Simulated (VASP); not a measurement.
# Si (Fd-3m) in VASP: a series of runs

The runs below take Si through single point, with PBE, LDA, r2SCAN.

Program: VASP 6.6.1. These are calculated values, not measurements. Logs are shortened: lines on timing, memory, paths and dates and some standing lists are left out, and cuts for length are marked.

## (1) The cell of the first run

The structure is cubic, space group Fd-3m (No. 227). Conventional cell: a = 5.444 Å, b = 5.444 Å, c = 5.444 Å, α = 90.00°, β = 90.00°, γ = 90.00°. Within 3.1 Å of Si (site symmetry -43m) lie 4 Si at 2.36 Å.

## (2) Single point, PBE

The input, INCAR:

```
SYSTEM = Si
  PREC = Accurate
  ENCUT = 500
  EDIFF = 1E-6
  ISMEAR = 0
  SIGMA = 0.01
  LREAL = .FALSE.
  LASPH = .TRUE.
  NELM = 120
  ALGO = Normal
  ISIF = 2
  LWAVE = .FALSE.
  LCHARG = .FALSE.
  GGA = PE
  NBANDS = 11
  GGA_COMPAT = .FALSE.
```

The input, KPOINTS:

```
Automatic mesh
0
G
  4 4 4
  0 0 0
```

The input, POSCAR:

```
Si
1.0
    0.0000000000      2.7221188962      2.7221188962
    2.7221188962      0.0000000000      2.7221188962
    2.7221188962      2.7221188962      0.0000000000
Si
2
Direct
    0.0000000000      0.0000000000      0.0000000000
    0.2500000000      0.2500000000      0.2500000000
```

Potentials or basis: VASP PAW PBE potentials, release 64 (Si).

Run with:

```bash
$ cat potpaw_PBE.64/Si/POTCAR > POTCAR
$ mpirun -np 1 vasp_std > vasp.out
```

OUTCAR:

```text
SYSTEM = Si
   PREC = Accurate
   ENCUT = 500
   EDIFF = 1E-6
   ISMEAR = 0
   LREAL = .FALSE.
   LASPH = .TRUE.
   NELM = 120
   ISIF = 2
   GGA = PE

 ion  position               nearest neighbor table
   1  0.000  0.000  0.000-   2 2.36   2 2.36   2 2.36   2 2.36
   2  0.250  0.250  0.250-   1 2.36   1 2.36   1 2.36   1 2.36

  LATTYP: Found a face centered cubic cell.
 ALAT       =     5.4442377924

  Lattice vectors:

 A1 = (   0.0000000000,   2.7221188962,   2.7221188962)
 A2 = (   2.7221188962,   0.0000000000,   2.7221188962)
 A3 = (   2.7221188962,   2.7221188962,   0.0000000000)

Analysis of symmetry for initial positions (statically):
=====================================================================
 Subroutine PRICEL returns:
 Original cell was already a primitive cell.

 Routine SETGRP: Setting up the symmetry group for a
 face centered cubic supercell.

 Subroutine GETGRP returns: Found 48 space group operations
 (whereof 24 operations were pure point group operations)
 out of a pool of 48 trial point group operations.

The static configuration has the point symmetry T_d .
 The point group associated with its full space group is O_h .

Analysis of symmetry for dynamics (positions and initial velocities):
=====================================================================
 Subroutine PRICEL returns:
 Original cell was already a primitive cell.

 Routine SETGRP: Setting up the symmetry group for a
 face centered cubic supercell.

 Subroutine GETGRP returns: Found 48 space group operations
 (whereof 24 operations were pure point group operations)
 out of a pool of 48 trial point group operations.

The dynamic configuration has the point symmetry T_d .
 The point group associated with its full space group is O_h .

 Subroutine INISYM returns: Found 48 space group operations
 (whereof 24 operations are pure point group operations),
 and found     1 'primitive' translations

----------------------------------------------------------------------------------------

                                     Primitive cell

  volume of cell :      40.3414

  direct lattice vectors                    reciprocal lattice vectors
     0.000000000  2.722118896  2.722118896    -0.183680441  0.183680441  0.183680441
     2.722118896  0.000000000  2.722118896     0.183680441 -0.183680441  0.183680441
     2.722118896  2.722118896  0.000000000     0.183680441  0.183680441 -0.183680441

  length of vectors
     3.849657461  3.849657461  3.849657461     0.318143857  0.318143857  0.318143857

  position of ions in fractional coordinates (direct lattice)
     0.000000000  0.000000000  0.000000000
     0.250000000  0.250000000  0.250000000

  ion indices of the primitive-cell ions
   primitive index   ion index
                 1           1
                 2           2

----------------------------------------------------------------------------------------

 KPOINTS: Automatic mesh

Automatic generation of k-mesh.
 Grid dimensions read from file:
 generate k-points for:    4    4    4

 Generating k-lattice:

  Cartesian coordinates                     Fractional coordinates (reciprocal lattice)
    -0.045920110  0.045920110  0.045920110     0.250000000  0.000000000  0.000000000
     0.045920110 -0.045920110  0.045920110     0.000000000  0.250000000  0.000000000
     0.045920110  0.045920110 -0.045920110     0.000000000  0.000000000  0.250000000

  Length of vectors
     0.079535964  0.079535964  0.079535964

  Shift w.r.t. Gamma in fractional coordinates (k-lattice)
     0.000000000  0.000000000  0.000000000

 Subroutine IBZKPT returns following result:
 ===========================================

 Found      8 irreducible k-points:

 Following reciprocal coordinates:
            Coordinates               Weight
  0.000000  0.000000  0.000000      1.000000
  0.250000  0.000000  0.000000      8.000000
  0.500000  0.000000  0.000000      4.000000
  0.250000  0.250000  0.000000      6.000000
  0.500000  0.250000  0.000000     24.000000
 -0.250000  0.250000  0.000000     12.000000
  0.500000  0.500000  0.000000      3.000000
 -0.250000  0.500000  0.250000      6.000000
   k-points           NKPTS =      8   k-points in BZ     NKDIM =      8   number of bands    NBANDS=     11
   number of dos      NEDOS =    301   number of ions     NIONS =      2
   total plane-waves  NPLWV =  21952
   dimension x,y,z NGX =    28 NGY =   28 NGZ =   28
   dimension x,y,z NGXF=    56 NGYF=   56 NGZF=   56
   ions per type =               2
   NGX,Y,Z   is equivalent  to a cutoff of  12.09, 12.09, 12.09 a.u.
   NGXF,Y,Z  is equivalent  to a cutoff of  24.18, 24.18, 24.18 a.u.
 SYSTEM =  Si
   PREC   = accura    normal or accurate (medium, high low for compatibility)
   ISTART =      0    job   : 0-new  1-cont  2-samecut
   ICHARG =      2    charge: 1-file 2-atom 10-const
   ISPIN  =      1    spin polarized calculation?
   LNONCOLLINEAR =      F non collinear calculations
   LSORBIT =      F    spin-orbit coupling
   LASPH  =      T    aspherical Exc in radial PAW
   ENCUT  =  500.0 eV  36.75 Ry    6.06 a.u.   7.02  7.02  7.02*2*pi/ulx,y,z
   NELM   =    120;   NELMIN=  2; NELMDL= -5     # of ELM steps
   EDIFF  = 0.1E-05   stopping-criterion for ELM
   LREAL  =      F    real-space projection
   EDIFFG = 0.1E-04   stopping-criterion for IOM
   NSW    =      0    number of steps for IOM
   IBRION =     -1    ionic relax: 0-MD 1-quasi-New 2-CG
   NFREE  =      0    steps in history (QN), initial steepest desc. (CG)
   ISIF   =      2    stress and relaxation
   ISYM   =      2    0-nonsym 1-usesym 2-fastsym
   POTIM  = 0.5000    time-step for ionic-motion
   TEBEG  =    0.0;   TEEND  =   0.0 temperature during run
   PSTRESS=    0.0 pullay stress
   NELECT =       8.0000    total number of electrons
   NUPDOWN=      -1.0000    fix difference up-down
   EMIN   =  10.00;   EMAX   =-10.00  energy-range for DOS
   EFERMI =   0.00;   METHOD = LEGACY
   ISMEAR =     0;   SIGMA  =   0.01  broadening in eV -4-tet -1-fermi 0-gaus
   EFERMI_NEDOS =   21; number of points for ismear=-14 and -15
   IALGO  =     38    algorithm
   IMIX   =      4    mixing-type and parameters
     AMIX     =   0.40;   BMIX     =  1.00
     AMIX_MAG =   1.60;   BMIX_MAG =  1.00
  volume/ion in A,a.u.               =      20.17       136.12
  Fermi-wavevector in a.u.,A,eV,Ry     =   0.954672  1.804069 12.400344  0.911400
  Thomas-Fermi vector in A             =   2.083440
   LORBIT       =      0    0 simple, 1 ext, 2 COOP (PROOUT), +10 PAW based schemes
   GGA     = PE    functional components
   LHFCALC =     F    Hartree Fock is set to
   AEXX    =    0.0000 exact exchange contribution
   IVDW    =     0    specifies the selected vdW correction
   LEPSILON=     F    determine dielectric tensor
   LRPA    =     F    only Hartree local field effects (RPA)
 non-spin polarized calculation
 Gauss-broadening in eV      SIGMA  =   0.01
  energy-cutoff  :      500.00
  volume of cell :       40.34
 maximum number of plane-waves:      1036
   NGX = 13   NGY = 13   NGZ = 13

 number of electron       8.0000000 magnetization

 Free energy of the ion-electron system (eV)
  ---------------------------------------------------
  ext. energy  EPLUGINS =         0.00000000
  ---------------------------------------------------
  free energy    TOTEN  =       -10.66103234 eV

  energy without entropy =      -10.66103234  energy(sigma->0) =      -10.66103234

 E-fermi :   5.8886     XC(G=0):  -9.3534

 val. band max:        5.7943116042   @ k =   0.0000   0.0000   0.0000
 cond. band min:       6.5024799524   @ k =   0.5000   0.5000   0.0000
 fundamental gap:      0.7081683481
 Fermi energy:         5.8886318698

 k-point     1 :       0.0000    0.0000    0.0000
  band No.  band energies     occupation
      1      -6.1203      2.00000
      2       5.7943      2.00000
      3       5.7943      2.00000
      4       5.7943      2.00000
      5       8.3387      0.00000
      6       8.3387      0.00000
      7       8.3387      0.00000
      8       9.0855      0.00000
      9      13.4883      0.00000
     10      13.4883      0.00000
     11      13.7234      0.00000

 k-point     2 :       0.2500    0.0000    0.0000
  band No.  band energies     occupation
      1      -5.3253      2.00000
      2       1.8776      2.00000
      3       5.0370      2.00000
      4       5.0370      2.00000
      5       7.7924      0.00000
      6       9.2788      0.00000
      7       9.2788      0.00000
      8      12.6571      0.00000
      9      12.9653      0.00000
     10      12.9653      0.00000
     11      14.7554      0.00000

 k-point     3 :       0.5000    0.0000    0.0000
  band No.  band energies     occupation
      1      -3.8049      2.00000
      2      -1.1466      2.00000
      3       4.5998      2.00000
      4       4.5998      2.00000
      5       7.3017      0.00000
      6       9.1175      0.00000
      7       9.1175      0.00000
      8      13.5006      0.00000
      9      16.3087      0.00000
     10      16.3087      0.00000
     11      17.0886      0.00000

 k-point     4 :       0.2500    0.2500    0.0000
  band No.  band energies     occupation
      1      -5.0445      2.00000
      2       2.2778      2.00000
      3       3.9128      2.00000
      4       3.9128      2.00000
      5       6.9172      0.00000
      6       8.9115      0.00000
      7      11.5186      0.00000
      8      11.5186      0.00000
      9      13.7894      0.00000
     10      14.6912      0.00000
     11      17.1829      0.00000

 k-point     5 :       0.5000    0.2500    0.0000
  band No.  band energies     occupation
      1      -3.4190      2.00000
      2      -0.5702      2.00000
      3       2.2769      2.00000
      4       3.5992      2.00000
      5       7.3063      0.00000
      6      10.2242      0.00000
      7      11.4986      0.00000
      8      11.6832      0.00000
      9      15.9564      0.00000
     10      16.2903      0.00000
     11      17.9000      0.00000

 k-point     6 :      -0.2500    0.2500    0.0000
  band No.  band energies     occupation
      1      -4.0889      2.00000
      2       0.3267      2.00000
      3       2.0614      2.00000
      4       4.4716      2.00000
      5       8.2255      0.00000
      6      10.5537      0.00000
      7      10.9058      0.00000
      8      11.8965      0.00000
      9      12.2228      0.00000
     10      15.3819      0.00000
     11      18.3615      0.00000

 k-point     7 :       0.5000    0.5000    0.0000
  band No.  band energies     occupation
      1      -1.9998      2.00000
      2      -1.9998      2.00000
      3       2.9554      2.00000
      4       2.9554      2.00000
      5       6.5025      0.00000
      6       6.5025      0.00000
      7      15.8379      0.00000
      8      15.8379      0.00000
      9      16.7376      0.00000
     10      16.7376      0.00000
     11      18.2683      0.00000

 k-point     8 :      -0.2500    0.5000    0.2500
  band No.  band energies     occupation
      1      -1.8383      2.00000
      2      -1.8383      2.00000
      3       1.9634      2.00000
      4       1.9634      2.00000
      5      10.0523      0.00000
      6      10.0523      0.00000
      7      10.7594      0.00000
      8      10.7594      0.00000
      9      16.3231      0.00000
     10      16.3231      0.00000
     11      18.7644      0.00000

------------------------ aborting loop because EDIFF is reached ----------------------------------------

  FORCE on cell =-STRESS in cart. coord.  units (eV):
  Direction    XX          YY          ZZ          XY          YZ          ZX
  --------------------------------------------------------------------------------------
  -------------------------------------------------------------------------------------
  Total        0.4650728      0.4650728      0.4650728      0.0000000      0.0000000      0.0000000
  in kB       18.4705699     18.4705699     18.4705699      0.0000000      0.0000000      0.0000000
  external PRESSURE =      18.4705699 kB  Pullay stress =       0.0000000 kB

 VOLUME and BASIS-vectors are now :
 -----------------------------------------------------------------------------
  energy-cutoff  :      500.00
  volume of cell :       40.34
      direct lattice vectors                 reciprocal lattice vectors
     0.000000000  2.722118896  2.722118896    -0.183680441  0.183680441  0.183680441
     2.722118896  0.000000000  2.722118896     0.183680441 -0.183680441  0.183680441
     2.722118896  2.722118896  0.000000000     0.183680441  0.183680441 -0.183680441

 POSITION                                       TOTAL-FORCE (eV/Angst)
 -----------------------------------------------------------------------------------
      0.00000      0.00000      0.00000        -0.000000     -0.000000      0.000000
      1.36106      1.36106      1.36106         0.000000      0.000000     -0.000000
 -----------------------------------------------------------------------------------
    total drift:                                0.000000      0.000000     -0.000000

  FREE ENERGIE OF THE ION-ELECTRON SYSTEM (eV)
  ---------------------------------------------------
  free  energy   TOTEN  =       -10.6610323412 eV

  energy  without entropy=      -10.6610323412  energy(sigma->0) =      -10.66103234
```

It took 3.8 s on 1 thread of Intel Xeon Platinum 8375C at 2.90GHz (Ice Lake), shared host; peak memory 0.14 GiB.

Results:

| Quantity | Value |
| --- | --- |
| Free energy | -10.6610 eV |
| Pressure | 1.8 GPa |
| Band gap on the k mesh | 0.71 eV, indirect (least direct gap 2.54 eV) |

Levels at points of the mesh, in eV from the valence-band top:
```csv
k point,band 1,band 2,band 3,band 4,band 5,band 6,band 7,band 8,band 9
"(0.00, 0.00, 0.00)",-11.91,0.00,0.00,0.00,2.54,2.54,2.54,3.29,7.69
"(0.50, 0.00, 0.00)",-9.60,-6.94,-1.19,-1.19,1.51,3.32,3.32,7.71,10.51
"(0.50, 0.50, 0.00)",-7.79,-7.79,-2.84,-2.84,0.71,0.71,10.04,10.04,10.94
```

Caveat: the k points lie up to 0.50 Å⁻¹ apart. A k mesh can miss the band edges.

## (3) Single point, LDA

INCAR, as its differences from that of step 2:

```diff
@@ -12,4 +12,5 @@
   LWAVE = .FALSE.
-  LCHARG = .FALSE.
-  GGA = PE
+  LCHARG = .TRUE.
+  LELF = .TRUE.
+  LVHAR = .TRUE.
   NBANDS = 11
```

The input, KPOINTS:

```
regular mesh
0
G
  4 4 4
  0 0 0
```

POSCAR is that of step 2.

Potentials or basis: VASP PAW LDA potentials, release 64 (Si).

Run with:

```bash
$ cat potpaw_LDA.64/Si/POTCAR > POTCAR
$ mpirun -np 1 vasp_std > vasp.out
```

OUTCAR:

```text
SYSTEM = Si
   PREC = Accurate
   ENCUT = 500
   EDIFF = 1E-6
   ISMEAR = 0
   LREAL = .FALSE.
   LASPH = .TRUE.
   NELM = 120
   ISIF = 2

 ion  position               nearest neighbor table
   1  0.000  0.000  0.000-   2 2.36   2 2.36   2 2.36   2 2.36
   2  0.250  0.250  0.250-   1 2.36   1 2.36   1 2.36   1 2.36

  LATTYP: Found a face centered cubic cell.
 ALAT       =     5.4442377924

  Lattice vectors:

 A1 = (   0.0000000000,   2.7221188962,   2.7221188962)
 A2 = (   2.7221188962,   0.0000000000,   2.7221188962)
 A3 = (   2.7221188962,   2.7221188962,   0.0000000000)

Analysis of symmetry for initial positions (statically):
=====================================================================
 Subroutine PRICEL returns:
 Original cell was already a primitive cell.

 Routine SETGRP: Setting up the symmetry group for a
 face centered cubic supercell.

 Subroutine GETGRP returns: Found 48 space group operations
 (whereof 24 operations were pure point group operations)
 out of a pool of 48 trial point group operations.

The static configuration has the point symmetry T_d .
 The point group associated with its full space group is O_h .

Analysis of symmetry for dynamics (positions and initial velocities):
[... 157 lines left out ...]
      6       8.2390      0.00000
      7       8.2390      0.00000
      8       8.8620      0.00000
      9      13.3512      0.00000
     10      13.4396      0.00000
     11      13.4396      0.00000
[... 85 lines left out ...]
 k-point     8 :      -0.2500    0.5000    0.2500
  band No.  band energies     occupation
      1      -1.8919      2.00000
      2      -1.8919      2.00000
      3       1.8719      2.00000
      4       1.8719      2.00000
      5       9.8970      0.00000
      6       9.8970      0.00000
      7      10.6185      0.00000
      8      10.6185      0.00000
      9      16.1642      0.00000
     10      16.1642      0.00000
     11      18.6006      0.00000

------------------------ aborting loop because EDIFF is reached ----------------------------------------

  FORCE on cell =-STRESS in cart. coord.  units (eV):
  Direction    XX          YY          ZZ          XY          YZ          ZX
  --------------------------------------------------------------------------------------
  -------------------------------------------------------------------------------------
  Total       -0.3864067     -0.3864067     -0.3864067      0.0000000      0.0000000     -0.0000000
  in kB      -15.3463099    -15.3463099    -15.3463099      0.0000000      0.0000000     -0.0000000
  external PRESSURE =     -15.3463099 kB  Pullay stress =       0.0000000 kB

 VOLUME and BASIS-vectors are now :
 -----------------------------------------------------------------------------
  energy-cutoff  :      500.00
  volume of cell :       40.34
      direct lattice vectors                 reciprocal lattice vectors
     0.000000000  2.722118896  2.722118896    -0.183680441  0.183680441  0.183680441
     2.722118896  0.000000000  2.722118896     0.183680441 -0.183680441  0.183680441
     2.722118896  2.722118896  0.000000000     0.183680441  0.183680441 -0.183680441

 POSITION                                       TOTAL-FORCE (eV/Angst)
 -----------------------------------------------------------------------------------
      0.00000      0.00000      0.00000        -0.000000     -0.000000     -0.000000
      1.36106      1.36106      1.36106         0.000000      0.000000      0.000000
 -----------------------------------------------------------------------------------
    total drift:                                0.000000      0.000000     -0.000000

  FREE ENERGIE OF THE ION-ELECTRON SYSTEM (eV)
  ---------------------------------------------------
  free  energy   TOTEN  =       -11.7169260009 eV

  energy  without entropy=      -11.7169260009  energy(sigma->0) =      -11.71692600
```

OSZICAR:

```text
N       E                     dE             d eps       ncg     rms          rms(c)
DAV:   1     0.442678779197E+01    0.44268E+01   -0.31542E+03   176   0.545E+02
DAV:   2    -0.115176513794E+02   -0.15944E+02   -0.15206E+02   259   0.789E+01
DAV:   3    -0.120014517866E+02   -0.48380E+00   -0.48156E+00   234   0.119E+01
DAV:   4    -0.120055436621E+02   -0.40919E-02   -0.40913E-02   219   0.138E+00
DAV:   5    -0.120055862905E+02   -0.42628E-04   -0.42628E-04   217   0.130E-01    0.505E+00
DAV:   6    -0.118083716689E+02    0.19721E+00   -0.10611E-01   208   0.132E+00    0.303E+00
DAV:   7    -0.117165687744E+02    0.91803E-01   -0.19547E-01   197   0.185E+00    0.230E-01
DAV:   8    -0.117169418265E+02   -0.37305E-03   -0.82218E-03   203   0.500E-01    0.821E-02
DAV:   9    -0.117169188497E+02    0.22977E-04   -0.20433E-04   219   0.800E-02    0.630E-02
DAV:  10    -0.117169261858E+02   -0.73361E-05   -0.15164E-05   205   0.232E-02    0.247E-02
DAV:  11    -0.117169260009E+02    0.18485E-06   -0.91707E-07   149   0.497E-03
   1 F= -.11716926E+02 E0= -.11716926E+02  d E =-.657414E-65
```

Run time: 3.6 s. Hardware: 1 thread of Intel Xeon Platinum 8375C at 2.90GHz (Ice Lake), shared host; peak memory 0.13 GiB.

What came out:

- Free energy: -11.7169 eV
- Pressure: -1.5 GPa
- Band gap on the k mesh: 0.59 eV, indirect (least direct gap 2.50 eV)

Caveat: the k points lie up to 0.50 Å⁻¹ apart. A k mesh can miss the band edges.

(Part 1 of 2 ends here.)
